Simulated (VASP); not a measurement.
# Zr (Fd-3m) in VASP: single point with PBE

Aim: the single point of Zr with PBE.

All numbers are computed with VASP 6.6.1; they aren't measurements. Logs are shortened: lines on timing, memory, paths and dates and some standing lists are left out, and cuts for length are marked.

### Step 1. The cell of the first run

The structure is cubic, space group Fd-3m (No. 227). The conventional cell has a = 6.281 Å, b = 6.281 Å, c = 6.281 Å, α = 90.00°, β = 90.00°, γ = 90.00°. Zr (site symmetry -43m) has 4 Zr at 2.72 Å within 3.6 Å.

This isn't the form of Zr at room conditions, which is hcp.

### Step 2. Single point, PBE

The input, INCAR:

```
  PREC = Accurate
  ENCUT = 520
  EDIFF = 1E-6
  ISMEAR = -1
  SIGMA = 0.06122561905347299
  LREAL = F
  LASPH = T
  NELM = 80
  ALGO = Normal
  ISIF = 2
  LWAVE = F
  LCHARG = T
  GGA = PE
  LELF = T
  LVHAR = T
  NBANDS = 19
```

The input, KPOINTS:

```
Automatic mesh
0
Gamma
  30 30 30
```

The input, POSCAR:

```
Zr
1.0
    0.0000000000      3.1405538801      3.1405538801
    3.1405538801      0.0000000000      3.1405538801
    3.1405538801      3.1405538801      0.0000000000
Zr
2
Direct
    0.0000000000      0.0000000000      0.0000000000
    0.2500000000      0.2500000000      0.2500000000
```

Potentials or basis: VASP PAW PBE potentials, release 64 (Zr_sv).

Run with:

```console
$ cat potpaw_PBE.64/Zr_sv/POTCAR > POTCAR
$ mpirun -np 1 vasp_std > vasp.out
```

OUTCAR:

```text
PREC = Accurate
   ENCUT = 520
   EDIFF = 1E-6
   ISMEAR = -1
   LREAL = F
   LASPH = T
   NELM = 80
   ISIF = 2
   GGA = PE

 ion  position               nearest neighbor table
   1  0.000  0.000  0.000-   2 2.72   2 2.72   2 2.72   2 2.72
   2  0.250  0.250  0.250-   1 2.72   1 2.72   1 2.72   1 2.72

  LATTYP: Found a face centered cubic cell.
 ALAT       =     6.2811077602

  Lattice vectors:

 A1 = (   0.0000000000,   3.1405538801,   3.1405538801)
 A2 = (   3.1405538801,   0.0000000000,   3.1405538801)
 A3 = (   3.1405538801,   3.1405538801,   0.0000000000)

Analysis of symmetry for initial positions (statically):
=====================================================================
 Subroutine PRICEL returns:
 Original cell was already a primitive cell.

 Routine SETGRP: Setting up the symmetry group for a
 face centered cubic supercell.

 Subroutine GETGRP returns: Found 48 space group operations
 (whereof 24 operations were pure point group operations)
 out of a pool of 48 trial point group operations.

The static configuration has the point symmetry T_d .
 The point group associated with its full space group is O_h .

Analysis of symmetry for dynamics (positions and initial velocities):
=====================================================================
 Subroutine PRICEL returns:
 Original cell was already a primitive cell.

 Routine SETGRP: Setting up the symmetry group for a
 face centered cubic supercell.

 Subroutine GETGRP returns: Found 48 space group operations
 (whereof 24 operations were pure point group operations)
 out of a pool of 48 trial point group operations.

The dynamic configuration has the point symmetry T_d .
 The point group associated with its full space group is O_h .

 Subroutine INISYM returns: Found 48 space group operations
 (whereof 24 operations are pure point group operations),
 and found     1 'primitive' translations

----------------------------------------------------------------------------------------

                                     Primitive cell

  volume of cell :      61.9511

  direct lattice vectors                    reciprocal lattice vectors
     0.000000000  3.140553880  3.140553880    -0.159207585  0.159207585  0.159207585
     3.140553880  0.000000000  3.140553880     0.159207585 -0.159207585  0.159207585
     3.140553880  3.140553880  0.000000000     0.159207585  0.159207585 -0.159207585

  length of vectors
     4.441413891  4.441413891  4.441413891     0.275755627  0.275755627  0.275755627

  position of ions in fractional coordinates (direct lattice)
     0.000000000  0.000000000  0.000000000
     0.250000000  0.250000000  0.250000000

  ion indices of the primitive-cell ions
   primitive index   ion index
                 1           1
                 2           2

----------------------------------------------------------------------------------------

 KPOINTS: Automatic mesh

Automatic generation of k-mesh.
 Grid dimensions read from file:
 generate k-points for:   30   30   30

 Generating k-lattice:

  Cartesian coordinates                     Fractional coordinates (reciprocal lattice)
    -0.005306920  0.005306920  0.005306920     0.033333333  0.000000000  0.000000000
     0.005306920 -0.005306920  0.005306920     0.000000000  0.033333333  0.000000000
     0.005306920  0.005306920 -0.005306920     0.000000000  0.000000000  0.033333333

  Length of vectors
     0.009191854  0.009191854  0.009191854

  Shift w.r.t. Gamma in fractional coordinates (k-lattice)
     0.000000000  0.000000000  0.000000000

 Subroutine IBZKPT returns following result:
 ===========================================

 Found    752 irreducible k-points:

 Following reciprocal coordinates:
            Coordinates               Weight
  0.000000  0.000000  0.000000      1.000000
  0.033333  0.000000  0.000000      8.000000
  0.066667  0.000000  0.000000      8.000000
  0.100000  0.000000  0.000000      8.000000
  0.133333  0.000000  0.000000      8.000000
  0.166667  0.000000  0.000000      8.000000
[... 16 lines left out ...]
  0.233333  0.033333  0.000000     24.000000
  0.266667  0.033333  0.000000     24.000000
 [... further k-points ...]
   k-points           NKPTS =    752   k-points in BZ     NKDIM =    752   number of bands    NBANDS=     19
   number of dos      NEDOS =    301   number of ions     NIONS =      2
   total plane-waves  NPLWV =  46656
   dimension x,y,z NGX =    36 NGY =   36 NGZ =   36
   dimension x,y,z NGXF=    72 NGYF=   72 NGZF=   72
   ions per type =               2
   NGX,Y,Z   is equivalent  to a cutoff of  13.48, 13.48, 13.48 a.u.
   NGXF,Y,Z  is equivalent  to a cutoff of  26.95, 26.95, 26.95 a.u.
 SYSTEM =  unknown system
   PREC   = accura    normal or accurate (medium, high low for compatibility)
   ISTART =      0    job   : 0-new  1-cont  2-samecut
   ICHARG =      2    charge: 1-file 2-atom 10-const
   ISPIN  =      1    spin polarized calculation?
   LNONCOLLINEAR =      F non collinear calculations
   LSORBIT =      F    spin-orbit coupling
   LASPH  =      T    aspherical Exc in radial PAW
   ENCUT  =  520.0 eV  38.22 Ry    6.18 a.u.   8.26  8.26  8.26*2*pi/ulx,y,z
   NELM   =     80;   NELMIN=  2; NELMDL= -5     # of ELM steps
   EDIFF  = 0.1E-05   stopping-criterion for ELM
   LREAL  =      F    real-space projection
   EDIFFG = 0.1E-04   stopping-criterion for IOM
   NSW    =      0    number of steps for IOM
   IBRION =     -1    ionic relax: 0-MD 1-quasi-New 2-CG
   NFREE  =      0    steps in history (QN), initial steepest desc. (CG)
   ISIF   =      2    stress and relaxation
   ISYM   =      2    0-nonsym 1-usesym 2-fastsym
   POTIM  = 0.5000    time-step for ionic-motion
   TEBEG  =    0.0;   TEEND  =   0.0 temperature during run
   PSTRESS=    0.0 pullay stress
   NELECT =      24.0000    total number of electrons
   NUPDOWN=      -1.0000    fix difference up-down
   EMIN   =  10.00;   EMAX   =-10.00  energy-range for DOS
   EFERMI =   0.00;   METHOD = LEGACY
   ISMEAR =    -1;   SIGMA  =   0.06  broadening in eV -4-tet -1-fermi 0-gaus
   EFERMI_NEDOS =   21; number of points for ismear=-14 and -15
   IALGO  =     38    algorithm
   IMIX   =      4    mixing-type and parameters
     AMIX     =   0.40;   BMIX     =  1.00
     AMIX_MAG =   1.60;   BMIX_MAG =  1.00
  volume/ion in A,a.u.               =      30.98       209.03
  Fermi-wavevector in a.u.,A,eV,Ry     =   1.193426  2.255249 19.378325  1.424267
  Thomas-Fermi vector in A             =   2.329441
   LORBIT       =      0    0 simple, 1 ext, 2 COOP (PROOUT), +10 PAW based schemes
   GGA     = PE    functional components
[... 5 lines left out ...]
 non-spin polarized calculation
  energy-cutoff  :      520.00
  volume of cell :       61.95
 maximum number of plane-waves:      1695
 NGX is ok and might be reduce to    36

 number of electron      24.0000000 magnetization

 Free energy of the ion-electron system (eV)
  ---------------------------------------------------
  ext. energy  EPLUGINS =         0.00000000
  ---------------------------------------------------
  free energy    TOTEN  =       -12.26195257 eV

  energy without entropy =      -12.19957681  energy(sigma->0) =      -12.23076469

 E-fermi :   5.5738     XC(G=0):  -9.5248

 val. band max:        5.5737749894   @ k =   0.0333   0.0333   0.0000
 cond. band min:       5.5756298009   @ k =   0.4000   0.3667   0.0000
 fundamental gap:      0.0018548115
 Fermi energy:         5.5737903535

 k-point     1 :       0.0000    0.0000    0.0000
  band No.  band energies     occupation
      1     -43.3305      2.00000
      2     -42.7680      2.00000
      3     -21.6692      2.00000
      4     -21.6692      2.00000
      5     -21.6692      2.00000
      6     -20.6915      2.00000
[... 11 lines left out ...]
     18      11.0083      0.00000
     19      11.0083      0.00000

 k-point     2 :       0.0333    0.0000    0.0000
  band No.  band energies     occupation
      1     -43.3294      2.00000
      2     -42.7692      2.00000
      3     -21.6706      2.00000
      4     -21.6706      2.00000
      5     -21.6692      2.00000
      6     -20.6915      2.00000
[... 11 lines left out ...]
     18      11.0047      0.00000
     19      11.0047      0.00000

 k-point     3 :       0.0667    0.0000    0.0000
  band No.  band energies     occupation
      1     -43.3261      2.00000
      2     -42.7728      2.00000
      3     -21.6748      2.00000
      4     -21.6748      2.00000
      5     -21.6691      2.00000
      6     -20.6918      2.00000
[... 11 lines left out ...]
     18      10.9936      0.00000
     19      10.9936      0.00000

 k-point     4 :       0.1000    0.0000    0.0000
  band No.  band energies     occupation
      1     -43.3206      2.00000
      2     -42.7787      2.00000
      3     -21.6815      2.00000
      4     -21.6815      2.00000
      5     -21.6689      2.00000
      6     -20.6921      2.00000
[... 11 lines left out ...]
     18      10.9746      0.00000
     19      10.9746      0.00000

 k-point     5 :       0.1333    0.0000    0.0000
  band No.  band energies     occupation
      1     -43.3131      2.00000
      2     -42.7867      2.00000
      3     -21.6904      2.00000
      4     -21.6904      2.00000
      5     -21.6688      2.00000
      6     -20.6925      2.00000
[... 11 lines left out ...]
     18      10.9470      0.00000
     19      10.9470      0.00000
[... 334 lines left out ...]
      2     -42.7942      2.00000
      3     -21.7035      2.00000
      4     -21.6995      2.00000
      5     -21.6617      2.00000
      6     -20.7000      2.00000
[... 11 lines left out ...]
     18      10.8180      0.00000
     19      11.0129      0.00000

 k-point    22 :       0.2000    0.0333    0.0000
  band No.  band energies     occupation
      1     -43.2954      2.00000
      2     -42.8054      2.00000
      3     -21.7151      2.00000
      4     -21.7105      2.00000
      5     -21.6611      2.00000
      6     -20.7007      2.00000
[... 11 lines left out ...]
     18      10.7578      0.00000
     19      10.9823      0.00000

 k-point    23 :       0.2333    0.0333    0.0000
  band No.  band energies     occupation
      1     -43.2834      2.00000
      2     -42.8182      2.00000
      3     -21.7272      2.00000
      4     -21.7225      2.00000
      5     -21.6608      2.00000
      6     -20.7012      2.00000
[... 11 lines left out ...]
     18      10.6883      0.00000
     19      10.9378      0.00000

 k-point    24 :       0.2667    0.0333    0.0000
  band No.  band energies     occupation
      1     -43.2701      2.00000
      2     -42.8323      2.00000
      3     -21.7391      2.00000
      4     -21.7348      2.00000
      5     -21.6605      2.00000
      6     -20.7016      2.00000
[... 11 lines left out ...]
     18      10.6087      0.00000
     19      10.8778      0.00000

 [... further k-points ...]
[... 5 lines left out ...]
  --------------------------------------------------------------------------------------
  -------------------------------------------------------------------------------------
  Total        0.0125093      0.0125093      0.0125093     -0.0000000      0.0000000     -0.0000000
  in kB        0.3235145      0.3235145      0.3235145     -0.0000000      0.0000000     -0.0000000
  external PRESSURE =       0.3235145 kB  Pullay stress =       0.0000000 kB

 VOLUME and BASIS-vectors are now :
 -----------------------------------------------------------------------------
  energy-cutoff  :      520.00
  volume of cell :       61.95
      direct lattice vectors                 reciprocal lattice vectors
     0.000000000  3.140553880  3.140553880    -0.159207585  0.159207585  0.159207585
     3.140553880  0.000000000  3.140553880     0.159207585 -0.159207585  0.159207585
     3.140553880  3.140553880  0.000000000     0.159207585  0.159207585 -0.159207585

 POSITION                                       TOTAL-FORCE (eV/Angst)
 -----------------------------------------------------------------------------------
      0.00000      0.00000      0.00000         0.000000      0.000000      0.000000
      1.57028      1.57028      1.57028        -0.000000     -0.000000     -0.000000
 -----------------------------------------------------------------------------------
    total drift:                                0.000000      0.000000      0.000000

  FREE ENERGIE OF THE ION-ELECTRON SYSTEM (eV)
  ---------------------------------------------------
  free  energy   TOTEN  =       -12.2619525680 eV

  energy  without entropy=      -12.1995768132  energy(sigma->0) =      -12.23076469
```

Run time: 9.6 min. Hardware: 1 thread of Intel Xeon 8259CL, shared host; peak memory 0.77 GiB.

Results:

```yaml
Free_energy: -12.2620 eV
Pressure: 0.0 GPa
Band_gap_on_the_k_mesh: zero (bands 12 and 13 overlap by 0.21 eV)
```

Levels at points of the mesh, in eV from the Fermi level:
| k point | band 8 | band 9 | band 10 | band 11 | band 12 | band 13 | band 14 | band 15 | band 16 | band 17 |
| --- | --- | --- | --- | --- | --- | --- | --- | --- | --- | --- |
| (0.00, 0.00, 0.00) | -26.27 | -4.07 | -0.82 | -0.82 | 0.00 | 0.00 | 0.00 | 2.10 | 2.10 | 2.10 |
| (0.50, 0.00, 0.00) | -26.14 | -1.67 | -1.09 | -0.71 | -0.71 | -0.14 | -0.14 | 0.70 | 3.16 | 3.16 |
| (0.50, 0.50, 0.00) | -26.01 | -1.77 | -1.77 | -0.06 | -0.06 | 0.30 | 0.30 | 1.72 | 1.72 | 4.38 |
